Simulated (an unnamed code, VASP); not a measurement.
# Two plane-wave programs on Be7Te

The input INCAR:

```
SYSTEM = Be7Te
PREC = Accurate
ENCUT = 600
EDIFF = 1E-6
ISMEAR = 0
SIGMA = 0.1
LREAL = .False.
LASPH = .True.
NELM = 60
ALGO = Normal
ISIF = 3
LWAVE = .False.
LCHARG = .False.
GGA = PE
IBRION = 2
NSW = 90
EDIFFG = -0.04
```

Contents of KPOINTS:

```
Automatic mesh
0
Gamma
  6 6 4
  0 0 0
```

File POSCAR:

```
Be7Te
1.0
    5.5152569400      0.0000000000      0.0000000000
   -2.7576284700      4.7763526200      0.0000000000
    0.0000000000      0.0000000000      4.3163989200
Be Te
7 1
Direct
    0.0084132500      0.5042066200      0.0000000000
    0.4957933800      0.9915867500      0.0000000000
    0.4957933800      0.5042066200      0.0000000000
    0.1697076500      0.8302923500      0.5000000000
    0.1697076500      0.3394153000      0.5000000000
    0.6605847000      0.8302923500      0.5000000000
    0.6666666700      0.3333333300      0.5000000000
    0.0000000000      0.0000000000      0.0000000000
```

Input for the unnamed code:

```yaml
crystal:
  lattice:
    - [5.51525694, 0.0, 0.0]
    - [-2.75762847, 4.77635262, 0.0]
    - [0.0, 0.0, 4.31639892]
  atoms:
    - { symbol: Be, position: [0.00841325, 0.50420662, 0.0] }
    - { symbol: Be, position: [0.49579338, 0.99158675, 0.0] }
    - { symbol: Be, position: [0.49579338, 0.50420662, 0.0] }
    - { symbol: Be, position: [0.16970765, 0.83029235, 0.5] }
    - { symbol: Be, position: [0.16970765, 0.3394153, 0.5] }
    - { symbol: Be, position: [0.6605847, 0.83029235, 0.5] }
    - { symbol: Be, position: [0.66666667, 0.33333333, 0.5] }
    - { symbol: Te, position: [0.0, 0.0, 0.0] }
basis:
  ecutwfc: 420
kpoints:
  mp_grid: { grid: [6, 6, 4] }
hamiltonian:
  xc: pbe
scf:
  occupations: { method: gaussian, width: 0.1 }
  lower_state_search: "off"
output:
  forces: true
  stress: true
  eigenvalues: true
relax:
  adjacent_minimum: "off"
  f_tol: 0.04
  max_steps: 70
  cell: { stress_tol: 0.4 }
```

Change from the starting cell: species swapped into the YMg7 type (P-6m2, No. 187).

Alike in both runs: task relaxation of cell and atoms; functional PBE; k mesh 6 × 6 × 4; occupations gaussian, width 0.1 eV; no spin polarisation.

|  | VASP | unnamed code |
| --- | --- | --- |
| version | VASP 6.6.1 | unnamed code |
| potentials or method | VASP PAW PBE potentials, release 64 (Be, Te), cutoff 600 eV | scalar-relativistic, plane waves, PAW |
| valence electrons in the cell | 20 | 30 |

The unnamed code gave:

- gap on the k mesh at the Fermi level, each at its own relaxed structure (eV): none
- relaxed volume (Å³/atom): 11.59
- relaxed cell length with the largest relative difference (Å): 3.559

**Question.** Estimate VASP's values.

**Answer.** gap on the k mesh at the Fermi level, each at its own relaxed structure (eV): none; relaxed volume (Å³/atom): 11.34; relaxed cell length with the largest relative difference (Å): 3.807.

A gap of «none» marks a metal or a gap that the smearing closes. One of these differences is far larger than is usual between the two programs; its cause wasn't traced. VASP's potentials hold 20 valence electrons a cell and the unnamed code's 30, so a difference there can come from the potentials and not from the codes.

The k mesh is coarse, so the values compare programs but aren't converged. Neither program's run includes spin-orbit coupling. Noted on VASP's run: the volume moved by over 15 %.

How long it took:

- unnamed code: 45 s of wall time on 1 thread of an Intel Xeon Platinum 8581C (Emerald Rapids), started by `dft run input.yaml --threads 1 --pin off --max-ram 2560MiB --backend cpu --events-out ev --progress --plain --runs-dir out`.

Each run was timed once on a host shared with other jobs, which can slow it. The unnamed code's time covers its whole relaxation, of 15 steps. The unnamed code was a development build.
